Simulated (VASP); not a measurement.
# BN (P6_3/mmc) in VASP: notebook

The runs below take BN through single point, relaxation of cell and atoms, with PBE+D3(BJ).

All numbers are computed with VASP 6.6.1; they aren't measurements. Logs are shortened: lines on timing, memory, paths and dates and some standing lists are left out, and cuts for length are marked.

### 1 The cell of the first run

The structure is hexagonal, space group P6_3/mmc (No. 194). Conventional cell: a = 2.498 Å, b = 2.498 Å, c = 6.064 Å, α = 90.00°, β = 90.00°, γ = 120.00°. Within 1.9 Å of B (site symmetry -6m2) lie 3 N at 1.44 Å. Within 1.9 Å of N (site symmetry -6m2) lie 3 B at 1.44 Å.

### 2 Single point, PBE+D3(BJ) (8.19 Å³/atom)

INCAR reads:

```
SYSTEM = BN
PREC = Accurate
ENCUT = 600
EDIFF = 1E-6
ISMEAR = 0
SIGMA = 0.02
LREAL = .False.
LASPH = .True.
NELM = 120
ALGO = Normal
ISIF = 2
LWAVE = .False.
LCHARG = .True.
GGA = PE
IVDW = 12
LELF = .True.
LVHAR = .True.
NBANDS = 16
GGA_COMPAT = .False.
```

KPOINTS reads:

```
regular mesh
0
Gamma
  12 12 4
  0 0 0
```

POSCAR reads:

```
BN
1.0
    2.4975495660      0.0000000000      0.0000000000
   -1.2487747830      2.1629413713      0.0000000000
    0.0000000000      0.0000000000      6.0635197853
B N
2 2
Direct
    0.3333333333      0.6666666667      0.2500000000
    0.6666666667      0.3333333333      0.7500000000
    0.3333333333      0.6666666667      0.7500000000
    0.6666666667      0.3333333333      0.2500000000
```

Potentials or basis: VASP PAW PBE potentials, release 64 (B, N).

The run is started by

```
$ cat potpaw_PBE.64/B/POTCAR potpaw_PBE.64/N/POTCAR > POTCAR
$ mpirun -np 1 vasp_std > vasp.out
```

OUTCAR:

```text
SYSTEM = BN
   PREC = Accurate
   ENCUT = 600
   EDIFF = 1E-6
   ISMEAR = 0
   LREAL = .False.
   LASPH = .True.
   NELM = 120
   ISIF = 2
   GGA = PE
   IVDW = 12
 IVDW          = 12

 ion  position               nearest neighbor table
   1  0.333  0.667  0.250-   4 1.44   4 1.44   4 1.44
   2  0.667  0.333  0.750-   3 1.44   3 1.44   3 1.44
   3  0.333  0.667  0.750-   2 1.44   2 1.44   2 1.44
   4  0.667  0.333  0.250-   1 1.44   1 1.44   1 1.44

  LATTYP: Found a hexagonal cell.
 ALAT       =     2.4975495660
 C/A-ratio  =     2.4277875674

  Lattice vectors:

 A1 = (   2.4975495660,   0.0000000000,   0.0000000000)
 A2 = (  -1.2487747830,   2.1629413713,   0.0000000000)
 A3 = (   0.0000000000,   0.0000000000,   6.0635197853)

Analysis of symmetry for initial positions (statically):
=====================================================================
 Subroutine PRICEL returns:
 Original cell was already a primitive cell.

 Routine SETGRP: Setting up the symmetry group for a
 hexagonal supercell.

 Subroutine GETGRP returns: Found 24 space group operations
 (whereof 12 operations were pure point group operations)
 out of a pool of 24 trial point group operations.

The static configuration has the point symmetry D_3d.
 The point group associated with its full space group is D_6h.

Analysis of symmetry for dynamics (positions and initial velocities):
=====================================================================
 Subroutine PRICEL returns:
 Original cell was already a primitive cell.

 Routine SETGRP: Setting up the symmetry group for a
 hexagonal supercell.

 Subroutine GETGRP returns: Found 24 space group operations
 (whereof 12 operations were pure point group operations)
 out of a pool of 24 trial point group operations.

The dynamic configuration has the point symmetry D_3d.
 The point group associated with its full space group is D_6h.

 Subroutine INISYM returns: Found 24 space group operations
 (whereof 12 operations are pure point group operations),
 and found     1 'primitive' translations

----------------------------------------------------------------------------------------

                                     Primitive cell

  volume of cell :      32.7555

  direct lattice vectors                    reciprocal lattice vectors
     2.497549566  0.000000000  0.000000000     0.400392454  0.231166691  0.000000000
    -1.248774783  2.162941371  0.000000000     0.000000000  0.462333382  0.000000000
     0.000000000  0.000000000  6.063519785     0.000000000  0.000000000  0.164920712

  length of vectors
     2.497549566  2.497549566  6.063519785     0.462333382  0.462333382  0.164920712

  position of ions in fractional coordinates (direct lattice)
     0.333333333  0.666666667  0.250000000
     0.666666667  0.333333333  0.750000000
     0.333333333  0.666666667  0.750000000
     0.666666667  0.333333333  0.250000000

  ion indices of the primitive-cell ions
   primitive index   ion index
                 1           1
                 2           2
                 3           3
                 4           4

----------------------------------------------------------------------------------------

 KPOINTS: regular mesh

Automatic generation of k-mesh.
 Grid dimensions read from file:
 generate k-points for:   12   12    4

 Generating k-lattice:

  Cartesian coordinates                     Fractional coordinates (reciprocal lattice)
     0.033366038  0.019263891  0.000000000     0.083333333 -0.000000000  0.000000000
     0.000000000  0.038527782  0.000000000     0.000000000  0.083333333  0.000000000
     0.000000000  0.000000000  0.041230178     0.000000000  0.000000000  0.250000000

  Length of vectors
     0.038527782  0.038527782  0.041230178

  Shift w.r.t. Gamma in fractional coordinates (k-lattice)
     0.000000000  0.000000000  0.000000000

 Subroutine IBZKPT returns following result:
 ===========================================

 Found     57 irreducible k-points:

 Following reciprocal coordinates:
            Coordinates               Weight
  0.000000  0.000000  0.000000      1.000000
  0.083333  0.000000  0.000000      6.000000
  0.166667  0.000000  0.000000      6.000000
  0.250000  0.000000  0.000000      6.000000
  0.333333  0.000000  0.000000      6.000000
  0.416667  0.000000  0.000000      6.000000
[... 16 lines left out ...]
  0.250000  0.000000  0.250000     12.000000
  0.333333  0.000000  0.250000     12.000000
 [... further k-points ...]
   k-points           NKPTS =     57   k-points in BZ     NKDIM =     57   number of bands    NBANDS=     16
   number of dos      NEDOS =    301   number of ions     NIONS =      4
   total plane-waves  NPLWV =  19200
   dimension x,y,z NGX =    20 NGY =   20 NGZ =   48
   dimension x,y,z NGXF=    40 NGYF=   40 NGZF=   96
   ions per type =               2   2
   NGX,Y,Z   is equivalent  to a cutoff of  13.31, 13.31, 13.16 a.u.
   NGXF,Y,Z  is equivalent  to a cutoff of  26.63, 26.63, 26.32 a.u.
 SYSTEM =  BN
   PREC   = accura    normal or accurate (medium, high low for compatibility)
   ISTART =      0    job   : 0-new  1-cont  2-samecut
   ICHARG =      2    charge: 1-file 2-atom 10-const
   ISPIN  =      1    spin polarized calculation?
   LNONCOLLINEAR =      F non collinear calculations
   LSORBIT =      F    spin-orbit coupling
   LASPH  =      T    aspherical Exc in radial PAW
   ENCUT  =  600.0 eV  44.10 Ry    6.64 a.u.   4.99  4.99 12.11*2*pi/ulx,y,z
   NELM   =    120;   NELMIN=  2; NELMDL= -5     # of ELM steps
   EDIFF  = 0.1E-05   stopping-criterion for ELM
   LREAL  =      F    real-space projection
   EDIFFG = 0.1E-04   stopping-criterion for IOM
   NSW    =      0    number of steps for IOM
   IBRION =     -1    ionic relax: 0-MD 1-quasi-New 2-CG
   NFREE  =      0    steps in history (QN), initial steepest desc. (CG)
   ISIF   =      2    stress and relaxation
   ISYM   =      2    0-nonsym 1-usesym 2-fastsym
   POTIM  = 0.5000    time-step for ionic-motion
   TEBEG  =    0.0;   TEEND  =   0.0 temperature during run
   PSTRESS=    0.0 pullay stress
   NELECT =      16.0000    total number of electrons
   NUPDOWN=      -1.0000    fix difference up-down
   EMIN   =  10.00;   EMAX   =-10.00  energy-range for DOS
   EFERMI =   0.00;   METHOD = LEGACY
   ISMEAR =     0;   SIGMA  =   0.02  broadening in eV -4-tet -1-fermi 0-gaus
   EFERMI_NEDOS =   21; number of points for ismear=-14 and -15
   IALGO  =     38    algorithm
   IMIX   =      4    mixing-type and parameters
     AMIX     =   0.40;   BMIX     =  1.00
     AMIX_MAG =   1.60;   BMIX_MAG =  1.00
  volume/ion in A,a.u.               =       8.19        55.26
  Fermi-wavevector in a.u.,A,eV,Ry     =   1.289299  2.436422 22.616850  1.662292
  Thomas-Fermi vector in A             =   2.421200
   LORBIT       =      0    0 simple, 1 ext, 2 COOP (PROOUT), +10 PAW based schemes
   GGA     = PE    functional components
   LHFCALC =     F    Hartree Fock is set to
   AEXX    =    0.0000 exact exchange contribution
   IVDW    =    12    specifies the selected vdW correction
   LEPSILON=     F    determine dielectric tensor
   LRPA    =     F    only Hartree local field effects (RPA)
 non-spin polarized calculation
 Gauss-broadening in eV      SIGMA  =   0.02
  energy-cutoff  :      600.00
  volume of cell :       32.76
 maximum number of plane-waves:      1125
 NGX is ok and might be reduce to    20

 number of electron      16.0000000 magnetization

 Free energy of the ion-electron system (eV)
  ---------------------------------------------------
  ext. energy  EPLUGINS =         0.00000000
  ---------------------------------------------------
  free energy    TOTEN  =       -35.05505686 eV

  energy without entropy =      -35.05505686  energy(sigma->0) =      -35.05505686

 E-fermi :   3.3433     XC(G=0): -10.6872

 val. band max:        3.1620884405   @ k =   0.3333   0.2500   0.0000
 cond. band min:       7.2703470886   @ k =   0.5000   0.0000   0.0000
 fundamental gap:      4.1082586481
 Fermi energy:         3.3432835135

 k-point     1 :       0.0000    0.0000    0.0000
  band No.  band energies     occupation
      1     -14.9021      2.00000
      2     -14.3353      2.00000
      3      -3.6320      2.00000
      4      -0.4125      2.00000
      5       1.7439      2.00000
      6       1.7439      2.00000
[... 8 lines left out ...]
     15      15.8019      0.00000
     16      16.2189      0.00000

 k-point     2 :       0.0833    0.0000    0.0000
  band No.  band energies     occupation
      1     -14.7636      2.00000
      2     -14.2048      2.00000
      3      -3.4428      2.00000
      4      -0.2496      2.00000
      5       1.1798      2.00000
      6       1.2699      2.00000
[... 8 lines left out ...]
     15      15.6675      0.00000
     16      16.2629      0.00000

 k-point     3 :       0.1667    0.0000    0.0000
  band No.  band energies     occupation
      1     -14.3551      2.00000
      2     -13.8210      2.00000
      3      -2.8817      2.00000
      4      -0.2520      2.00000
      5      -0.1391      2.00000
      6       0.2275      2.00000
[... 8 lines left out ...]
     15      17.0835      0.00000
     16      17.3591      0.00000

 k-point     4 :       0.2500    0.0000    0.0000
  band No.  band energies     occupation
      1     -13.7021      2.00000
      2     -13.2125      2.00000
      3      -2.0713      2.00000
      4      -1.9725      2.00000
      5      -1.9185      2.00000
      6       0.0905      2.00000
[... 8 lines left out ...]
     15      19.1592      0.00000
     16      19.3674      0.00000

 k-point     5 :       0.3333    0.0000    0.0000
  band No.  band energies     occupation
      1     -12.8691      2.00000
      2     -12.4535      2.00000
      3      -3.8800      2.00000
      4      -3.6952      2.00000
      5      -0.7753      2.00000
      6      -0.5463      2.00000
[... 8 lines left out ...]
     15      19.3787      0.00000
     16      21.7230      0.00000

 k-point     6 :       0.4167    0.0000    0.0000
  band No.  band energies     occupation
      1     -12.0215      2.00000
      2     -11.7348      2.00000
      3      -5.3093      2.00000
      4      -5.1364      2.00000
      5      -0.9634      2.00000
      6      -0.8197      2.00000
[... 8 lines left out ...]
     15      18.9036      0.00000
     16      23.9509      0.00000
[... 267 lines left out ...]
 k-point    21 :       0.0833    0.0000    0.2500
  band No.  band energies     occupation
      1     -14.6892      2.00000
      2     -14.2951      2.00000
      3      -3.0619      2.00000
      4      -0.8551      2.00000
      5       1.1954      2.00000
      6       1.2633      2.00000
[... 8 lines left out ...]
     15      15.7458      0.00000
     16      16.1623      0.00000

 k-point    22 :       0.1667    0.0000    0.2500
  band No.  band energies     occupation
      1     -14.2836      2.00000
      2     -13.9068      2.00000
      3      -2.5148      2.00000
      4      -0.4475      2.00000
      5      -0.2245      2.00000
      6      -0.0565      2.00000
[... 8 lines left out ...]
     15      16.8892      0.00000
     16      17.0482      0.00000

 k-point    23 :       0.2500    0.0000    0.2500
  band No.  band energies     occupation
      1     -13.6361      2.00000
      2     -13.2905      2.00000
      3      -2.1062      2.00000
      4      -1.9565      2.00000
      5      -1.5526      2.00000
      6       0.1089      2.00000
[... 8 lines left out ...]
     15      19.1856      0.00000
     16      19.3322      0.00000

 k-point    24 :       0.3333    0.0000    0.2500
  band No.  band energies     occupation
      1     -12.8121      2.00000
      2     -12.5185      2.00000
      3      -3.8645      2.00000
      4      -3.7315      2.00000
      5      -0.5264      2.00000
      6      -0.4288      2.00000
[... 8 lines left out ...]
     15      20.4983      0.00000
     16      21.7414      0.00000

 [... further k-points ...]

------------------------ aborting loop because EDIFF is reached ----------------------------------------

 Edisp (eV)   -0.63263

 E8    (eV) :    -0.1871

  FORCE on cell =-STRESS in cart. coord.  units (eV):
  Direction    XX          YY          ZZ          XY          YZ          ZX
  --------------------------------------------------------------------------------------
  -------------------------------------------------------------------------------------
  Total       0.84650     0.84650     0.79159     0.00000     0.00000     0.00000
  in kB      41.40498    41.40498    38.71921     0.00000     0.00000     0.00000
  external pressure =       40.51 kB  Pullay stress =        0.00 kB

 VOLUME and BASIS-vectors are now :
 -----------------------------------------------------------------------------
  energy-cutoff  :      600.00
  volume of cell :       32.76
      direct lattice vectors                 reciprocal lattice vectors
     2.497549566  0.000000000  0.000000000     0.400392454  0.231166691  0.000000000
    -1.248774783  2.162941371  0.000000000     0.000000000  0.462333382  0.000000000
     0.000000000  0.000000000  6.063519785     0.000000000  0.000000000  0.164920712

 POSITION                                       TOTAL-FORCE (eV/Angst)
 -----------------------------------------------------------------------------------
     -0.00000      1.44196      1.51588         0.000000     -0.000000      0.000000
      1.24877      0.72098      4.54764        -0.000000      0.000000      0.000000
     -0.00000      1.44196      4.54764        -0.000000      0.000000      0.000000
      1.24877      0.72098      1.51588         0.000000     -0.000000      0.000000
 -----------------------------------------------------------------------------------
    total drift:                               -0.000000      0.000000      0.000000

  FREE ENERGIE OF THE ION-ELECTRON SYSTEM (eV)
  ---------------------------------------------------
  free  energy   TOTEN  =       -35.6876865387 eV

  energy  without entropy=      -35.6876865387  energy(sigma->0) =      -35.68768654
```

It took 31 s on 1 thread of Intel Xeon (Emerald Rapids), shared host; peak memory 0.18 GiB.

Results:

- Free energy: -35.6877 eV
- Pressure: 4.1 GPa
- Band gap on the k mesh: 4.11 eV (least direct gap 4.41 eV)
- Dispersion energy per atom: -0.158 eV

Stress tensor (GPa, compression positive):
```
4.14 0.00 0.00
0.00 4.14 0.00
0.00 0.00 3.87
```

Levels at points of the mesh, in eV from the valence-band top:
```tsv
k point	band 5	band 6	band 7	band 8	band 9	band 10	band 11	band 12
(0.00, 0.00, 0.00)	-1.42	-1.42	-1.33	-1.33	5.88	11.31	11.46	11.46
(0.50, 0.00, 0.00)	-4.27	-4.12	-1.88	-0.30	4.11	6.07	9.65	9.84
(0.00, 0.00, 0.50)	-1.37	-1.37	-1.37	-1.37	8.74	8.74	11.59	11.59
(0.50, 0.00, 0.50)	-4.20	-4.20	-1.02	-1.02	4.65	4.65	9.98	9.98
```

Caveat: the cell stands under pressure.

### 3 Single point, PBE+D3(BJ) (9.81 Å³/atom)

This run uses another cell than the first one, of 9.81 Å³/atom.

INCAR: that of step 2 with these lines changed.

```diff
@@ -12,7 +12,5 @@
 LWAVE = .False.
-LCHARG = .True.
+LCHARG = .False.
 GGA = PE
 IVDW = 12
-LELF = .True.
-LVHAR = .True.
 NBANDS = 16
```

KPOINTS reads:

```
Automatic mesh
0
Gamma
  12 12 4
  0 0 0
```

POSCAR reads:

```
BN
1.0
    2.5105606302      0.0000000000      0.0000000000
   -1.2552803151      2.1742092835      0.0000000000
    0.0000000000      0.0000000000      7.1878119818
B N
2 2
Direct
    0.3333333333      0.6666666667      0.2500000000
    0.6666666667      0.3333333333      0.7500000000
    0.3333333333      0.6666666667      0.7500000000
    0.6666666667      0.3333333333      0.2500000000
```

Potentials or basis: VASP PAW PBE potentials, release 64 (B, N).

The run is started by

```
$ cat potpaw_PBE.64/B/POTCAR potpaw_PBE.64/N/POTCAR > POTCAR
$ mpirun -np 1 vasp_std > vasp.out
```

Wall time 54 s (1 thread of AMD EPYC (Zen 3), shared host); peak memory 0.16 GiB.

Results (log left out):

| Quantity | Value |
| --- | --- |
| Free energy | -35.7071 eV |
| Pressure | -1.5 GPa |
| Band gap on the k mesh | 4.38 eV (least direct gap 4.64 eV) |
| Dispersion energy per atom | -0.127 eV |

Stress tensor (GPa, compression positive):
```
-1.47  0.00  0.00
 0.00 -1.47  0.00
 0.00  0.00 -1.68
```

Levels at points of the mesh, in eV from the valence-band top:
```csv
k point,band 6,band 7,band 8,band 9,band 10,band 11
"(0.00, 0.00, 0.00)",-1.34,-1.33,-1.33,4.85,9.37,11.51
"(0.50, 0.00, 0.00)",-4.10,-1.23,-0.59,4.38,5.33,9.42
"(0.00, 0.00, 0.50)",-1.33,-1.33,-1.33,6.79,6.79,11.54
"(0.50, 0.00, 0.50)",-4.11,-0.90,-0.90,4.74,4.74,9.78
```

A k mesh can miss the band edges.

(Part 1 of 2 ends here.)
